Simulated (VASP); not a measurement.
PbS2: relaxation of cell and atoms with r2SCAN+rVV10

PbS2:

```xyz
3
Lattice="0.0000 3.3282 3.3282 3.3282 0.0000 3.3282 3.3282 3.3282 0.0000" Properties=species:S:1:pos:R:3 pbc="T T T"
Pb    0.0000    0.0000    0.0000
S     4.9924    4.9924    4.9924
S     1.6641    1.6641    1.6641
```

* Program: VASP 6.6.1
* Task: relaxation of cell and atoms
* Functional: r2SCAN
* Dispersion: rVV10
* Potentials or basis: VASP PAW PBE potentials, release 64 (Pb_d, S)
* Cutoff: 600 eV
* k mesh: 6 × 6 × 6
* Occupations: fermi-dirac, width 0.03 eV
* Spin: no spin polarisation
* Dipole correction: no
* Further INCAR settings: ALGO = Normal; EDIFF = 1e-07; IBRION = 2; EDIFFG = -0.01; NSW = 100; ISIF = 3

```yaml
Relaxed_volume: 25.02 Å³/atom
Relaxed_cell: a = 4.735 Å, b = 4.735 Å, c = 4.735 Å, α = 60.00°, β = 60.00°, γ = 60.00°
Space_group_after_relaxing_to_0.1_Å: Fm-3m (No. 225)
Energy_gained_by_relaxing: 1.2 meV/atom
Ionic_steps: 3
Pressure_after_relaxing: 0.0 GPa
Band_gap_on_the_k_mesh: zero (bands 13 and 14 overlap by 1.36 eV)
```

Step by step:
```
step  energy change (eV)  largest force (eV/Å)  pressure (GPa)  volume (Å³)
   1              0.0000                0.0000            0.92        73.74
   2             -0.0037                0.0000           -0.12        75.25
   3             -0.0037                0.0000            0.00        75.06
```

Final structure:
```cif
data_structure
_symmetry_space_group_name_H-M 'P 1'
_symmetry_Int_Tables_number 1
_cell_length_a 4.7349
_cell_length_b 4.7349
_cell_length_c 4.7349
_cell_angle_alpha 60.000
_cell_angle_beta 60.000
_cell_angle_gamma 60.000
_cell_volume 75.06
loop_
_atom_site_label
_atom_site_type_symbol
_atom_site_fract_x
_atom_site_fract_y
_atom_site_fract_z
_atom_site_occupancy
Pb1 Pb 0.00000 0.00000 0.00000 1
S1 S 0.75000 0.75000 0.75000 1
S2 S 0.25000 0.25000 0.25000 1
```

Levels at points of the mesh, in eV from the Fermi level:
| k point | band 11 | band 12 | band 13 | band 14 | band 15 | band 16 |
| --- | --- | --- | --- | --- | --- | --- |
| (0.00, 0.00, 0.00) | -2.34 | -1.12 | -1.12 | -1.12 | 3.03 | 3.03 |
| (0.50, 0.00, 0.00) | -2.57 | -1.63 | -1.63 | 0.87 | 5.29 | 5.29 |
| (0.50, 0.50, 0.00) | -1.01 | 0.20 | 0.20 | 0.46 | 4.16 | 6.83 |

Run time: 9 min on 1 thread of AMD EPYC 7R13 Processor (Zen 3), on a shared host, peak memory 0.48 GiB.

Caveat: the PAW data sets were made with another functional, which shifts forces and pressure a little; spin-orbit coupling is left out, which moves the levels of the heavy elements.
